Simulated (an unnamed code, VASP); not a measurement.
Ti5Si: VASP beside the unnamed code

```xyz
6
Lattice="2.5228 1.4566 4.4409 -2.5228 1.4566 4.4409 0.0000 -2.9131 4.4409" Properties=species:S:1:pos:R:3 pbc="T T T"
Ti    0.0000    0.0000    2.0176
Ti    0.5316    1.4566    4.4409
Ti   -1.5272   -0.2679    4.4409
Ti    0.0000    0.0000   11.3051
Ti    0.9956   -1.1886    4.4409
Si    0.0000    0.0000    6.6614
```

Alike in both runs: task relaxation of cell and atoms; functional PBEsol; k mesh 1 × 1 × 1; occupations gaussian, width 0.1 eV; no spin polarisation.

|  | VASP | unnamed code |
| --- | --- | --- |
| version | VASP 6.6.1 | unnamed code |
| potentials or method | VASP PAW PBE potentials, release 64 (Ti_sv, Si), cutoff 600 eV | scalar-relativistic, plane waves, PAW |
| valence electrons in the cell | 64 | 64 |

```csv
,VASP,unnamed code,unnamed code less VASP
relaxed volume (Å³/atom),13.79,13.80,+0.010
relaxed length of the cell vector where the two differ most in proportion (Å),5.646,5.643,-0.0025
```

VASP's potentials were made for PBE, not for PBEsol.

The k mesh is coarse, so the values compare programs but aren't converged. Noted on VASP's run: the volume moved by over 15 %.

Cost of the runs:

- unnamed code: 21 s of wall time on 1 thread of an Intel Xeon at 2.7 GHz, started by `dft run input.yaml --threads 1 --pin off --max-ram 2560MiB --backend cpu --events-out ev --progress --plain --runs-dir out`.

Each time is that of a single run on a host shared with other jobs, which can slow it. The unnamed code's time covers its whole relaxation, of 17 steps. The unnamed code was a development build.
